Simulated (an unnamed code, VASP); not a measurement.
# Two plane-wave programs on Sc4Ta

The input INCAR:

```
ALGO = Fast ; EDIFF = 1E-6
EDIFFG = -0.04 ; ENCUT = 600
GGA = PE ; IBRION = 2
ISIF = 3 ; ISMEAR = 0
LASPH = True ; LCHARG = False
LREAL = False ; LWAVE = False
NELM = 80 ; NSW = 90
PREC = Accurate ; SIGMA = 0.1
```

The input KPOINTS:

```
k-points
0
Gamma
  4 4 4
```

File POSCAR:

```
Sc4Ta
1.0
    4.5740391600      0.0000000000      0.0000000000
    0.0000000000      4.5740391600      0.0000000000
    0.0000000000      0.0000000000      4.5740391600
Sc Ta
4 1
Direct
    0.0000000000      0.5000000000      0.5000000000
    0.5000000000      0.0000000000      0.5000000000
    0.5000000000      0.5000000000      0.0000000000
    0.5000000000      0.5000000000      0.5000000000
    0.0000000000      0.0000000000      0.0000000000
```

Input for the unnamed code:

```yaml
crystal:
  lattice:
    - [4.57403916, 0.0, 0.0]
    - [0.0, 4.57403916, 0.0]
    - [0.0, 0.0, 4.57403916]
  atoms:
    - { symbol: Sc, position: [0.0, 0.5, 0.5] }
    - { symbol: Sc, position: [0.5, 0.0, 0.5] }
    - { symbol: Sc, position: [0.5, 0.5, 0.0] }
    - { symbol: Sc, position: [0.5, 0.5, 0.5] }
    - { symbol: Ta, position: [0.0, 0.0, 0.0] }
basis:
  ecutwfc: 420
kpoints:
  mp_grid: { grid: [4, 4, 4] }
hamiltonian:
  xc: pbe
scf:
  occupations: { method: gaussian, width: 0.1 }
  lower_state_search: "off"
output:
  forces: true
  stress: true
  eigenvalues: true
relax:
  adjacent_minimum: "off"
  f_tol: 0.04
  max_steps: 70
  cell: { stress_tol: 0.4 }
```

Alike in both runs: task relaxation of cell and atoms; functional PBE; k mesh 4 × 4 × 4; occupations gaussian, width 0.1 eV; no spin polarisation.

```csv
,VASP,unnamed code
version,VASP 6.6.1,unnamed code
potentials or method,"VASP PAW PBE potentials, release 64 (Sc_sv, Ta_pv), cutoff 600 eV","scalar-relativistic, plane waves, PAW"
valence electrons in the cell,55,57
```

```csv
,VASP,unnamed code,unnamed code less VASP
"gap on the k mesh at the Fermi level, each at its own relaxed structure (eV)",none,none,-
relaxed volume (Å³/atom),23.20,23.07,-0.128
relaxed cell length with the largest relative difference (Å),4.877,4.868,-0.0090
```

A gap of «none» marks a metal or a gap that the smearing closes. VASP's potentials hold 55 valence electrons a cell and the unnamed code's 57, so a difference there can come from the potentials and not from the codes.

Neither program's run includes spin-orbit coupling. Noted on VASP's run: the volume moved by over 15 %.

Run times:

|  | unnamed code | VASP |
| --- | --- | --- |
| wall time | 11 s | not given |
| run on | 1 thread | 1 core |
| processor | Arm Neoverse V2 | Intel Xeon 6975P-C (Granite Rapids) |
| launch command | `dft run input.yaml --threads 1 --pin off --max-ram 2560MiB --backend cpu --events-out ev --progress --plain --runs-dir out` | `mpirun -np 1 vasp_std > vasp.out` |

Each run was timed once on a host shared with other jobs, which can slow it. The unnamed code's time covers its whole relaxation, of 5 steps. The unnamed code was a development build.
